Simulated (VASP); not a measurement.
Runs of VASP 6.6.1 on HgTe. The structure is cubic, space group Fm-3m (No. 225). Conventional cell: a = 6.087 Å, b = 6.087 Å, c = 6.087 Å, α = 90.00°, β = 90.00°, γ = 90.00°. Within 4.0 Å of Hg (site symmetry m-3m) lie 6 Te at 3.04 Å. Within 4.0 Å of Te (site symmetry m-3m) lie 6 Hg at 3.04 Å. 

| level | spin | k mesh | smearing | gap on the mesh (eV) | pressure (GPa) |
| --- | --- | --- | --- | --- | --- |
| PBE | off | 6 × 6 × 6 | fermi-dirac 0.02 eV | none | 1.3 |
| PBE+D3(BJ) | off | 6 × 6 × 6 | fermi-dirac 0.02 eV | none | -1.3 |
| PBE | off | 6 × 6 × 6 | gaussian 0.05 eV | none | 1.3 |
| PBE | off | 3 × 3 × 3 | fermi-dirac 0.02 eV | none | (a) |
| PBE | collinear, zero start | 6 × 6 × 6 | fermi-dirac 0.02 eV | none | 1.3 |
| PBE | off | 6 × 6 × 6 | fermi-dirac 0.001 eV | none | 1.3 |
| PBE | off | 6 × 6 × 6 | methfessel-paxton 0.2 eV | none | 1.4 |

Alike in all rows: task single point; potentials or basis VASP PAW PBE potentials, release 64 (Hg, Te); cell as given; cutoff (eV) 500.

Estimate the missing entries.

(a) 3.2.

Caveats: some runs use coarse meshes; the structure was generated, so it needn't be the stable form of HgTe; spin-orbit coupling is left out, which moves the levels of the heavy elements.

A k mesh can miss the band edges, and the runs leave out spin-orbit coupling on Hg, Te.

A gap of «none» marks levels without a gap at the run's occupations.

Wall-clock times with 2 atoms in the input: PBE single point (6 runs), 4.9 to 22 s each; PBE+D3(BJ) single point, 10 s. They ran on one MPI rank of AMD EPYC 9R45 (Zen 5). Launch command: `mpirun -np 1 vasp_std > vasp.out`. Each time covers all that its run computed. The hosts were shared with other jobs, which can slow a run.
